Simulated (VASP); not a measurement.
Yb, 1 atom in the cell. Symmetry: Fm-3m, No. 225, cubic system. The conventional cell has a = 5.219 Å, b = 5.219 Å, c = 5.219 Å, α = 90.00°, β = 90.00°, γ = 90.00°. Yb (site symmetry m-3m) has 12 Yb at 3.69 Å within 4.8 Å. 

```yaml
Program: VASP 6.6.1
Task: single point
Functional: r2SCAN
Potentials_or_basis: VASP PAW PBE potentials, release 64 (Yb)
Cutoff: 520 eV
k_mesh: 10 × 10 × 10
Occupations: methfessel-paxton, width 0.1 eV
Spin: no spin polarisation
Dipole_correction: no
Further_INCAR_settings: ALGO = Normal; EDIFF = 1e-06; NBANDS = 18
```

Potentials or basis: VASP PAW PBE potentials, release 64 (Yb).

Command:

```console
$ cat potpaw_PBE.64/Yb/POTCAR > POTCAR
$ cp INCAR.step1 INCAR
$ mpirun -np 1 vasp_std > vasp.out
$ cp INCAR.step2 INCAR
$ mpirun -np 1 vasp_std > vasp.out
```

Hardware: 1 thread of Intel(R) Xeon(R) 6975P-C (Granite Rapids), with other jobs on the host.

**Question.** Estimate the wall time of this run.

**Answer.** Wall time 2.3 min on 1 thread of Intel(R) Xeon(R) 6975P-C (Granite Rapids), with other jobs on the host, peak memory 0.19 GiB. Counts: k points 47.
